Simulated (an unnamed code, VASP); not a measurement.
MnS: VASP beside the unnamed code

INCAR

```
  PREC = Accurate
  ENCUT = 680
  EDIFF = 1E-6
  ISMEAR = 0
  SIGMA = 0.05
  LREAL = False
  LASPH = True
  NELM = 200
  ALGO = Normal
  ISIF = 2
  LWAVE = False
  LCHARG = False
  LNONCOLLINEAR = True
  MAGMOM = 0 0 4.27 0 0 0.22
  LORBIT = 11
  LSORBIT = True
  GGA_COMPAT = False
  LORBMOM = True
  LMAXMIX = 4
  NBANDS = 33
```

The input KPOINTS:

```
Automatic mesh
0
Gamma
  6 6 6
```

The input POSCAR:

```
MnS
1.0
    0.0000000000      2.6122498900      2.6122498900
    2.6122498900      0.0000000000      2.6122498900
    2.6122498900      2.6122498900      0.0000000000
Mn S
1 1
Direct
    0.0000000000      0.0000000000      0.0000000000
    0.5000000000      0.5000000000      0.5000000000
```

Input for the unnamed code:

```yaml
crystal:
  lattice:
    - [0.0, 2.61224989, 2.61224989]
    - [2.61224989, 0.0, 2.61224989]
    - [2.61224989, 2.61224989, 0.0]
  atoms:
    - { symbol: Mn, position: [0.0, 0.0, 0.0], spin: 5.0, spin_axis: [0.0, 0.0, 1.0] }
    - { symbol: S, position: [0.5, 0.5, 0.5] }
basis:
  ecutwfc: 420
  ecutrho_ratio: 4
kpoints:
  mp_grid: { grid: [6, 6, 6] }
hamiltonian:
  xc: lda
  hubbard:
    sites:
      - { site: 0, l: d, u_eff: 0.0, starting_ns: [{ occupation_matrix: s0 }] }
    occupation_matrices:
      s0:
        spinor_matrix:
          - [[0.97, 0.0], [0.0, 0.0], [0.0, 0.0], [0.0, 0.0], [0.0, 0.0], [0.0, 0.0], [0.0, 0.0], [0.0, 0.0], [0.0, 0.0], [0.0, 0.0]]
          - [[0.0, 0.0], [0.97, 0.0], [0.0, 0.0], [0.0, 0.0], [0.0, 0.0], [0.0, 0.0], [0.0, 0.0], [0.0, 0.0], [0.0, 0.0], [0.0, 0.0]]
          - [[0.0, 0.0], [0.0, 0.0], [0.97, 0.0], [0.0, 0.0], [0.0, 0.0], [0.0, 0.0], [0.0, 0.0], [0.0, 0.0], [0.0, 0.0], [0.0, 0.0]]
          - [[0.0, 0.0], [0.0, 0.0], [0.0, 0.0], [0.97, 0.0], [0.0, 0.0], [0.0, 0.0], [0.0, 0.0], [0.0, 0.0], [0.0, 0.0], [0.0, 0.0]]
          - [[0.0, 0.0], [0.0, 0.0], [0.0, 0.0], [0.0, 0.0], [0.97, 0.0], [0.0, 0.0], [0.0, 0.0], [0.0, 0.0], [0.0, 0.0], [0.0, 0.0]]
          - [[0.0, 0.0], [0.0, 0.0], [0.0, 0.0], [0.0, 0.0], [0.0, 0.0], [0.02, 0.0], [0.0, 0.0], [0.0, 0.0], [0.0, 0.0], [0.0, 0.0]]
          - [[0.0, 0.0], [0.0, 0.0], [0.0, 0.0], [0.0, 0.0], [0.0, 0.0], [0.0, 0.0], [0.02, 0.0], [0.0, 0.0], [0.0, 0.0], [0.0, 0.0]]
          - [[0.0, 0.0], [0.0, 0.0], [0.0, 0.0], [0.0, 0.0], [0.0, 0.0], [0.0, 0.0], [0.0, 0.0], [0.02, 0.0], [0.0, 0.0], [0.0, 0.0]]
          - [[0.0, 0.0], [0.0, 0.0], [0.0, 0.0], [0.0, 0.0], [0.0, 0.0], [0.0, 0.0], [0.0, 0.0], [0.0, 0.0], [0.02, 0.0], [0.0, 0.0]]
          - [[0.0, 0.0], [0.0, 0.0], [0.0, 0.0], [0.0, 0.0], [0.0, 0.0], [0.0, 0.0], [0.0, 0.0], [0.0, 0.0], [0.0, 0.0], [0.02, 0.0]]
    ns_hold: { iters: 12 }
scf:
  occupations: { method: gaussian, width: 0.05 }
  lower_state_search: "off"
  max_iter: 150
output:
  forces: true
  stress: true
  eigenvalues: true
  populations: true
  hubbard: { sites: [{ site: 0, l: d }] }
  write_density: true
  write_potential: true
  elf: true
  volumetric_format: npy
magnetization:
  noncollinear: true
  spin_orbit: true
```

Alike in both runs: task single point; functional LDA; k mesh 6 × 6 × 6; occupations gaussian, width 0.05 eV; non-collinear spin, spin-orbit coupling.

|  | VASP | unnamed code |
| --- | --- | --- |
| version | VASP 6.6.1 | unnamed code |
| potentials or method | VASP PAW LDA potentials, release 64 (Mn_sv, S) | plane waves, PAW |
| plane-wave cutoff (eV) | 680 | 420 |
| valence electrons in the cell | 21 | 21 |

```tsv
	VASP	unnamed code	unnamed code less VASP
pressure (GPa)	-13.7	-12.2	+1.43
net moment per atom (μB)	2.23	2.28	+0.052
```

LDA's correlation is that of Perdew and Zunger in VASP and of Perdew and Wang (1992) in the unnamed code. The unnamed code's warnings: stress scf threshold loose.

How long it took:

|  | VASP | unnamed code |
| --- | --- | --- |
| wall time | not given | 15 s |
| run on | 1 core | 2 threads |
| processor | Intel Xeon 6975P-C (Granite Rapids) | Intel Xeon 6975P-C (Granite Rapids) |
| launch command | `mpirun -np 1 vasp_ncl > vasp.out` | `dft run input.yaml --threads 2 --pin off --max-ram 3072MiB --backend cpu --events-out ev --progress --plain --runs-dir out` |

Each run was timed once on a shared host, so it is rough. A time includes anything else that the run computed. The unnamed code was a development build.
